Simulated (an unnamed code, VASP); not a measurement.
Two plane-wave programs on Zr2NbTe4

```
Zr Nb Te
1.0
    10.76203    0.00000   -0.01651
     0.00000    3.86415    0.00000
    -5.39531    0.00000    9.76291
Zr Nb Te
4 2 8
Direct
  0.49197 0.75000 0.36756
  0.50803 0.25000 0.63244
  0.36568 0.25000 0.87909
  0.63432 0.75000 0.12091
  0.10765 0.25000 0.49245
  0.89235 0.75000 0.50755
  0.71691 0.75000 0.65057
  0.28309 0.25000 0.34943
  0.04500 0.25000 0.70841
  0.95500 0.75000 0.29159
  0.66130 0.25000 0.94159
  0.33870 0.75000 0.05841
  0.67776 0.25000 0.33525
  0.32224 0.75000 0.66475
```

Alike in both runs: functional PBE; k mesh 2 × 4 × 2; occupations gaussian, width 0.2 eV; no spin polarisation.

The unnamed code relaxed the structure, and its values are those at the end. VASP's run is a single point on that final structure, the one shown.

```csv
,VASP,unnamed code
version,VASP 6.6.1,unnamed code
potentials or method,"VASP PAW PBE potentials, release 64 (Zr_sv, Nb_sv, Te)","scalar-relativistic, plane waves, PAW"
plane-wave cutoff (eV),520,420
valence electrons in the cell,122,202
```

The unnamed code gave:

```
gap on the k mesh at the Fermi level (eV) : none
pressure (GPa)                            : 0.1
rms of the force components (eV/Å)        : 0.026
```

Task: Estimate VASP's values.

Result: gap on the k mesh at the Fermi level (eV): none; pressure (GPa): 0.0; rms of the force components (eV/Å): 0.024.

A gap of «none» marks a metal or a gap that the smearing closes. The functional is the same, so the differences come from potentials, cutoffs and numerics. VASP's potentials hold 122 valence electrons a cell and the unnamed code's 202, so a difference there can come from the potentials and not from the codes.

The k mesh is coarse, so the values compare programs but aren't converged. Spin-orbit coupling is off throughout.

Cost of the runs:

|  | unnamed code | VASP |
| --- | --- | --- |
| wall time | 273 s | not given |
| run on | 1 thread | 1 core |
| processor | AMD EPYC 7R43 (Zen 3) | Intel Xeon Platinum 8259CL (Skylake/Cascade Lake) |
| launch command | `dft run input.yaml --threads 1 --pin off --max-ram 2560MiB --backend cpu --events-out ev --progress --plain --runs-dir out` | `mpirun -np 1 vasp_std > vasp.out` |

Each run was timed once on a host shared with other jobs, which can slow it. The unnamed code's time covers its whole relaxation, of 6 steps. The unnamed code was a development build.
